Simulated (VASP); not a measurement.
# AgAu in VASP: single point with PBE

Aim: the single point of AgAu with PBE.

Program: VASP 6.6.1. These are calculated values, not measurements. Logs are shortened: lines on timing, memory, paths and dates and some standing lists are left out, and cuts for length are marked.

**1. The cell of the first run**

The cell holds a slab with vacuum, 6 atoms: a = 2.915 Å, b = 2.915 Å, c = 26.827 Å, α = 90.00°, β = 90.00°, γ = 120.00°.

**2. Single point, PBE**

INCAR

```
ALGO = Normal
EDIFF = 1E-6
ENCUT = 400
GGA = PE
GGA_COMPAT = False
ISIF = 2
ISMEAR = -1
LASPH = True
LCHARG = True
LELF = True
LREAL = False
LVHAR = True
LWAVE = False
NBANDS = 42
NELM = 120
NELMDL = -8
PREC = Accurate
SIGMA = 0.05
```

KPOINTS

```
k-points
0
Gamma
  8 8 1
```

POSCAR

```
AgAu
1.0
    2.9151757342      0.0000000000      0.0000000000
   -1.4575878671      2.5246162423      0.0000000000
    0.0000000000      0.0000000000     26.8266026957
Au Ag
3 3
Direct
    0.3333333333      0.6666666667      0.2795732313
    0.0000000000      0.0000000000      0.4559146463
    0.6666666667      0.3333333333      0.6322560612
    0.6666666667      0.3333333333      0.3677439388
    0.3333333334      0.6666666667      0.5440853537
    0.0000000000      0.0000000000      0.7204267687
```

Potentials or basis: VASP PAW PBE potentials, release 64 (Au, Ag).

Run with:

```
$ cat potpaw_PBE.64/Au/POTCAR potpaw_PBE.64/Ag/POTCAR > POTCAR
$ mpirun -np 1 vasp_std > vasp.out
```

OUTCAR:

```text
EDIFF = 1E-6
   ENCUT = 400
   GGA = PE
   ISIF = 2
   ISMEAR = -1
   LASPH = True
   LREAL = False
   NELM = 120
   NELMDL = -8
   PREC = Accurate

 ion  position               nearest neighbor table
   1  0.333  0.667  0.280-   4 2.90   4 2.90   4 2.90
   2  0.000  0.000  0.456-   5 2.90   5 2.90   5 2.90   4 2.90   4 2.90   4 2.90
   3  0.667  0.333  0.632-   5 2.90   6 2.90   6 2.90   6 2.90   5 2.90   5 2.90
   4  0.667  0.333  0.368-   1 2.90   1 2.90   2 2.90   2 2.90   2 2.90   1 2.90
   5  0.333  0.667  0.544-   2 2.90   2 2.90   2 2.90   3 2.90   3 2.90   3 2.90
   6  0.000  0.000  0.720-   3 2.90   3 2.90   3 2.90

  LATTYP: Found a hexagonal cell.
 ALAT       =     2.9151757342
 C/A-ratio  =     9.2023964048

  Lattice vectors:

 A1 = (   2.9151757342,   0.0000000000,   0.0000000000)
 A2 = (  -1.4575878671,   2.5246162423,   0.0000000000)
 A3 = (   0.0000000000,   0.0000000000,  26.8266026957)

Analysis of symmetry for initial positions (statically):
=====================================================================
 Subroutine PRICEL returns:
 Original cell was already a primitive cell.

 Routine SETGRP: Setting up the symmetry group for a
 hexagonal supercell.

 Subroutine GETGRP returns: Found  6 space group operations
 (whereof  6 operations were pure point group operations)
 out of a pool of 24 trial point group operations.

The static configuration has the point symmetry C_3v.

Analysis of symmetry for dynamics (positions and initial velocities):
=====================================================================
 Subroutine PRICEL returns:
 Original cell was already a primitive cell.

 Routine SETGRP: Setting up the symmetry group for a
 hexagonal supercell.

 Subroutine GETGRP returns: Found  6 space group operations
 (whereof  6 operations were pure point group operations)
 out of a pool of 24 trial point group operations.

The dynamic configuration has the point symmetry C_3v.

 Subroutine INISYM returns: Found  6 space group operations
 (whereof  6 operations are pure point group operations),
 and found     1 'primitive' translations

----------------------------------------------------------------------------------------

                                     Primitive cell

  volume of cell :     197.4357

  direct lattice vectors                    reciprocal lattice vectors
     2.915175734  0.000000000  0.000000000     0.343032493  0.198049902  0.000000000
    -1.457587867  2.524616242  0.000000000     0.000000000  0.396099804  0.000000000
     0.000000000  0.000000000 26.826602696     0.000000000  0.000000000  0.037276431

  length of vectors
     2.915175734  2.915175734 26.826602696     0.396099804  0.396099804  0.037276431

  position of ions in fractional coordinates (direct lattice)
     0.333333333  0.666666667  0.279573231
     0.000000000  0.000000000  0.455914646
     0.666666667  0.333333333  0.632256061
     0.666666667  0.333333333  0.367743939
     0.333333333  0.666666667  0.544085354
     0.000000000  0.000000000  0.720426769

  ion indices of the primitive-cell ions
   primitive index   ion index
                 1           1
                 2           2
                 3           3
                 4           4
                 5           5
                 6           6

----------------------------------------------------------------------------------------

 KPOINTS: k-points

Automatic generation of k-mesh.
 Grid dimensions read from file:
 generate k-points for:    8    8    1

 Generating k-lattice:

  Cartesian coordinates                     Fractional coordinates (reciprocal lattice)
     0.042879062  0.024756238  0.000000000     0.125000000  0.000000000  0.000000000
     0.000000000  0.049512476  0.000000000     0.000000000  0.125000000  0.000000000
     0.000000000  0.000000000  0.037276431     0.000000000  0.000000000  1.000000000

  Length of vectors
     0.049512476  0.049512476  0.037276431

  Shift w.r.t. Gamma in fractional coordinates (k-lattice)
     0.000000000  0.000000000  0.000000000

 Subroutine IBZKPT returns following result:
 ===========================================

 Found     10 irreducible k-points:

 Following reciprocal coordinates:
            Coordinates               Weight
  0.000000  0.000000  0.000000      1.000000
  0.125000  0.000000  0.000000      6.000000
  0.250000  0.000000  0.000000      6.000000
  0.375000  0.000000  0.000000      6.000000
  0.500000  0.000000  0.000000      3.000000
  0.125000  0.125000  0.000000      6.000000
  0.250000  0.125000  0.000000     12.000000
  0.375000  0.125000  0.000000     12.000000
  0.250000  0.250000  0.000000      6.000000
  0.375000  0.250000  0.000000      6.000000
   k-points           NKPTS =     10   k-points in BZ     NKDIM =     10   number of bands    NBANDS=     42
   number of dos      NEDOS =    301   number of ions     NIONS =      6
   total plane-waves  NPLWV =  72000
   dimension x,y,z NGX =    20 NGY =   20 NGZ =  180
   dimension x,y,z NGXF=    40 NGYF=   40 NGZF=  360
   ions per type =               3   3
   NGX,Y,Z   is equivalent  to a cutoff of  11.41, 11.41, 11.15 a.u.
   NGXF,Y,Z  is equivalent  to a cutoff of  22.81, 22.81, 22.31 a.u.
 SYSTEM =  unknown system
   PREC   = accura    normal or accurate (medium, high low for compatibility)
   ISTART =      0    job   : 0-new  1-cont  2-samecut
   ICHARG =      2    charge: 1-file 2-atom 10-const
   ISPIN  =      1    spin polarized calculation?
   LNONCOLLINEAR =      F non collinear calculations
   LSORBIT =      F    spin-orbit coupling
   LASPH  =      T    aspherical Exc in radial PAW
   ENCUT  =  400.0 eV  29.40 Ry    5.42 a.u.   4.75  4.75 43.75*2*pi/ulx,y,z
   NELM   =    120;   NELMIN=  2; NELMDL= -8     # of ELM steps
   EDIFF  = 0.1E-05   stopping-criterion for ELM
   LREAL  =      F    real-space projection
   EDIFFG = 0.1E-04   stopping-criterion for IOM
   NSW    =      0    number of steps for IOM
   IBRION =     -1    ionic relax: 0-MD 1-quasi-New 2-CG
   NFREE  =      0    steps in history (QN), initial steepest desc. (CG)
   ISIF   =      2    stress and relaxation
   ISYM   =      2    0-nonsym 1-usesym 2-fastsym
   POTIM  = 0.5000    time-step for ionic-motion
   TEBEG  =    0.0;   TEEND  =   0.0 temperature during run
   PSTRESS=    0.0 pullay stress
   NELECT =      66.0000    total number of electrons
   NUPDOWN=      -1.0000    fix difference up-down
   EMIN   =  10.00;   EMAX   =-10.00  energy-range for DOS
   EFERMI =   0.00;   METHOD = LEGACY
   ISMEAR =    -1;   SIGMA  =   0.05  broadening in eV -4-tet -1-fermi 0-gaus
   EFERMI_NEDOS =   21; number of points for ismear=-14 and -15
   IALGO  =     38    algorithm
   IMIX   =      4    mixing-type and parameters
     AMIX     =   0.40;   BMIX     =  1.00
     AMIX_MAG =   1.60;   BMIX_MAG =  1.00
  volume/ion in A,a.u.               =      32.91       222.06
  Fermi-wavevector in a.u.,A,eV,Ry     =   1.136181  2.147071 17.563862  1.290907
  Thomas-Fermi vector in A             =   2.272886
   LORBIT       =      0    0 simple, 1 ext, 2 COOP (PROOUT), +10 PAW based schemes
   GGA     = PE    functional components
   LHFCALC =     F    Hartree Fock is set to
   AEXX    =    0.0000 exact exchange contribution
   IVDW    =     0    specifies the selected vdW correction
   LEPSILON=     F    determine dielectric tensor
   LRPA    =     F    only Hartree local field effects (RPA)
 non-spin polarized calculation
  energy-cutoff  :      400.00
  volume of cell :      197.44
 maximum number of plane-waves:      3615
 NGX is ok and might be reduce to    20
   NGX =  9   NGY =  9   NGZ = 87

 number of electron      65.9999997 magnetization

 Free energy of the ion-electron system (eV)
  ---------------------------------------------------
  ext. energy  EPLUGINS =         0.00000000
  ---------------------------------------------------
  free energy    TOTEN  =       -17.27182449 eV

  energy without entropy =      -17.24272782  energy(sigma->0) =      -17.25727615

 E-fermi :   2.2888     XC(G=0):  -7.1637

 val. band max:        2.2391929362   @ k =   0.3750   0.0000   0.0000
 cond. band min:       2.2981781358   @ k =   0.2500   0.2500   0.0000
 fundamental gap:      0.0589851996
 Fermi energy:         2.2887761367

 k-point     1 :       0.0000    0.0000    0.0000
  band No.  band energies     occupation
      1      -6.2087      2.00000
      2      -5.7852      2.00000
      3      -5.2468      2.00000
      4      -4.0909      2.00000
      5      -3.9858      2.00000
      6      -3.6748      2.00000
[... 34 lines left out ...]
     41       7.8892      0.00000
     42       9.7850      0.00000

 k-point     2 :       0.1250    0.0000    0.0000
  band No.  band energies     occupation
      1      -5.7591      2.00000
      2      -5.3432      2.00000
      3      -4.7999      2.00000
      4      -3.7946      2.00000
      5      -3.6775      2.00000
      6      -3.3660      2.00000
[... 34 lines left out ...]
     41       8.2256      0.00000
     42      10.1436      0.00000

 k-point     3 :       0.2500    0.0000    0.0000
  band No.  band energies     occupation
      1      -4.6802      2.00000
      2      -4.3755      2.00000
      3      -3.9634      2.00000
      4      -3.4873      2.00000
      5      -3.2861      2.00000
      6      -3.1548      2.00000
[... 34 lines left out ...]
     41       9.2556      0.00000
     42      11.0594      0.00000

 k-point     4 :       0.3750    0.0000    0.0000
  band No.  band energies     occupation
      1      -4.2121      2.00000
      2      -3.9883      2.00000
      3      -3.8162      2.00000
      4      -3.7260      2.00000
      5      -3.6617      2.00000
      6      -3.5086      2.00000
[... 214 lines left out ...]
     41       9.1676      0.00000
     42       9.8593      0.00000

 k-point     9 :       0.2500    0.2500    0.0000
  band No.  band energies     occupation
      1      -3.5534      2.00000
      2      -3.4717      2.00000
      3      -3.3322      2.00000
      4      -3.2523      2.00000
      5      -3.1804      2.00000
      6      -3.0222      2.00000
[... 34 lines left out ...]
     41       9.0395      0.00000
     42       9.6646      0.00000

 k-point    10 :       0.3750    0.2500    0.0000
  band No.  band energies     occupation
      1      -3.5522      2.00000
      2      -3.3883      2.00000
      3      -3.2830      2.00000
      4      -3.2201      2.00000
      5      -3.1145      2.00000
      6      -3.0127      2.00000
[... 34 lines left out ...]
     41       8.1647      0.00000
     42       8.8355      0.00000

------------------------ aborting loop because EDIFF is reached ----------------------------------------

  FORCE on cell =-STRESS in cart. coord.  units (eV):
  Direction    XX          YY          ZZ          XY          YZ          ZX
  --------------------------------------------------------------------------------------
  -------------------------------------------------------------------------------------
  Total       -0.0401976     -0.0401976      1.6072347      0.0000000      0.0000000      0.0000000
  in kB       -0.3262011     -0.3262011     13.0425977      0.0000000      0.0000000      0.0000000
  external PRESSURE =       4.1300652 kB  Pullay stress =       0.0000000 kB

 VOLUME and BASIS-vectors are now :
 -----------------------------------------------------------------------------
  energy-cutoff  :      400.00
  volume of cell :      197.44
      direct lattice vectors                 reciprocal lattice vectors
     2.915175734  0.000000000  0.000000000     0.343032493  0.198049902  0.000000000
    -1.457587867  2.524616242  0.000000000     0.000000000  0.396099804  0.000000000
     0.000000000  0.000000000 26.826602696     0.000000000  0.000000000  0.037276431

 POSITION                                       TOTAL-FORCE (eV/Angst)
 -----------------------------------------------------------------------------------
     -0.00000      1.68308      7.50000         0.000000     -0.000000     -0.227207
      0.00000      0.00000     12.23064         0.000000      0.000000     -0.060367
      1.45759      0.84154     16.96128         0.000000      0.000000     -0.155052
      1.45759      0.84154      9.86532        -0.000000      0.000000      0.154399
      0.00000      1.68308     14.59596        -0.000000      0.000000      0.048038
      0.00000      0.00000     19.32660         0.000000      0.000000      0.240189
 -----------------------------------------------------------------------------------
    total drift:                                0.000000     -0.000000     -0.000121

  FREE ENERGIE OF THE ION-ELECTRON SYSTEM (eV)
  ---------------------------------------------------
  free  energy   TOTEN  =       -17.2718244860 eV

  energy  without entropy=      -17.2427278229  energy(sigma->0) =      -17.25727615
```

It took 1.8 min on 1 thread of Intel Xeon (Emerald Rapids), shared host; peak memory 0.27 GiB.

What came out:

```yaml
Free_energy: -17.2718 eV
Largest_force: 0.240 eV/Å
Band_gap_on_the_k_mesh: zero (bands 33 and 34 overlap by 4.88 eV)
```

Forces in eV/Å, atoms in the order of the input:
```
Au   0.000  0.000 -0.227
Au   0.000  0.000 -0.060
Au   0.000  0.000 -0.155
Ag   0.000  0.000  0.154
Ag   0.000  0.000  0.048
Ag   0.000  0.000  0.240
```

Levels at points of the mesh, in eV from the Fermi level:
```tsv
k point	band 31	band 32	band 33	band 34	band 35	band 36	band 37	band 38
(0.00, 0.00, 0.00)	-2.49	-2.49	-2.40	-2.32	-2.32	-0.55	0.15	4.19
(0.50, 0.00, 0.00)	-0.15	0.47	0.88	1.32	1.44	1.54	3.24	3.80
```

Caveat: there is no dipole correction, which matters where the two faces differ; spin-orbit coupling is left out, which moves the levels of the heavy elements.

The gap in the log of VASP goes by the Fermi energy; the results here count the filled bands.